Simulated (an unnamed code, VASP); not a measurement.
Ca2Bi3Ru2 in VASP and in the unnamed code

```xyz
7
Lattice="6.2162 0.0000 0.0000 -3.1081 5.3834 0.0000 0.0000 0.0000 10.3755" Properties=species:S:1:pos:R:3 pbc="T T T"
Ca    0.0000    0.0000    7.6866
Ca    0.0000    0.0000    2.6889
Bi    3.1081    0.0000    0.0000
Bi   -1.5541    2.6917    0.0000
Bi    1.5541    2.6917    0.0000
Ru    0.0000    0.0000    5.1877
Ru    0.0000    0.0000    0.0000
```

Alike in both runs: functional PBE; k mesh 6 × 6 × 4; occupations gaussian, width 0.1 eV; no spin polarisation.

The unnamed code relaxed the structure, and its values are those at the end. VASP's run is a single point on that final structure, the one shown.

|  | VASP | unnamed code |
| --- | --- | --- |
| version | VASP 6.6.1 | unnamed code |
| potentials or method | VASP PAW PBE potentials, release 64 (Ca_sv, Bi_d, Ru_pv) | scalar-relativistic, plane waves, PAW |
| plane-wave cutoff (eV) | 520 | 420 |
| valence electrons in the cell | 93 | 97 |

```tsv
	VASP	unnamed code	unnamed code less VASP
gap on the k mesh at the Fermi level (eV)	none	none	-
pressure (GPa)	0.1	0.0	-0.02
rms of the force components (eV/Å)	0.016	0.007	-0.0085
```

A gap of «none» marks a metal or a gap that the smearing closes. The functional is the same, so the differences come from potentials, cutoffs and numerics. VASP's potentials hold 93 valence electrons a cell and the unnamed code's 97, so a difference there can come from the potentials and not from the codes.

Neither program's run includes spin-orbit coupling.

Run times:

- unnamed code: 96 s of wall time on 1 thread of an AMD EPYC 9R45 (Zen 5), started by `dft run input.yaml --threads 1 --pin off --max-ram 2560MiB --backend cpu --events-out ev --progress --plain --runs-dir out`.

Each time is that of a single run on a host shared with other jobs, which can slow it. The unnamed code's time covers its whole relaxation, of 18 steps. The unnamed code was a development build. These times show the scale of the cost.
